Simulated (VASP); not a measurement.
Wanted: the native input for a VASP 6.6.1 run.

| Item | Value |
| --- | --- |
| Task | single point |
| Functional | PBE |
| Potentials or basis | VASP PAW PBE potentials, release 64 (Sc_sv, Al, N) |
| Cutoff | 600 eV |
| k mesh | 3 × 3 × 4 |
| Occupations | gaussian, width 0.15 eV |
| Spin | no spin polarisation |
| Dipole correction | no |
| Further INCAR settings | ALGO = Normal; EDIFF = 1e-06; NBANDS = 20 |

The structure of ScAlN2 lies in POSCAR:

```
ScAlN2
1.0
    3.8606392407     -3.6517698514      0.0000000000
    3.8606392407      3.6517698514      0.0000000000
    0.0000000000      0.0000000000      4.4785179352
Sc Al N
1 1 2
Direct
    0.0000000000      0.0000000000      0.0000000000
    0.5000000000      0.5000000000      0.0000000000
    0.7364841984      0.2635158016      0.0000000000
    0.2635158016      0.7364841984      0.0000000000
```

The cell was generated, and may not be a known phase.

One way to write it, as run:

INCAR

```
PREC     = Accurate       # precision mode
ENCUT    = 600            # plane-wave cutoff, eV
EDIFF    = 1E-6           # SCF threshold, eV
ISMEAR   = 0              # smearing method
SIGMA    = 0.15           # smearing width, eV
LREAL    = F              # projectors in reciprocal space
LASPH    = T              # aspherical terms in the spheres
NELM     = 120            # most SCF steps
ALGO     = Normal         # electronic algorithm
ISIF     = 2              # what is computed and relaxed
LWAVE    = F              # write WAVECAR
LCHARG   = F              # write CHGCAR
GGA      = PE             # functional
NBANDS   = 20             # bands
GGA_COMPAT= F
```

KPOINTS

```
regular mesh
0
Gamma
  3 3 4
```

Potentials or basis: VASP PAW PBE potentials, release 64 (Sc_sv, Al, N).

Run with:

```sh
$ cat potpaw_PBE.64/Sc_sv/POTCAR potpaw_PBE.64/Al/POTCAR potpaw_PBE.64/N/POTCAR > POTCAR
$ mpirun -np 1 vasp_std > vasp.out
```

It gave:

The pressure is 0.5 GPa and the largest force is 0.098 eV/Å. The band gap on the k mesh is 0.42 eV (least direct gap 0.63 eV).

Caveat: semilocal functionals underestimate gaps, and a narrow one can read as zero.

Wall time 36 s on 1 thread of Intel Xeon 8481C, with other jobs on the host, peak memory 0.26 GiB.
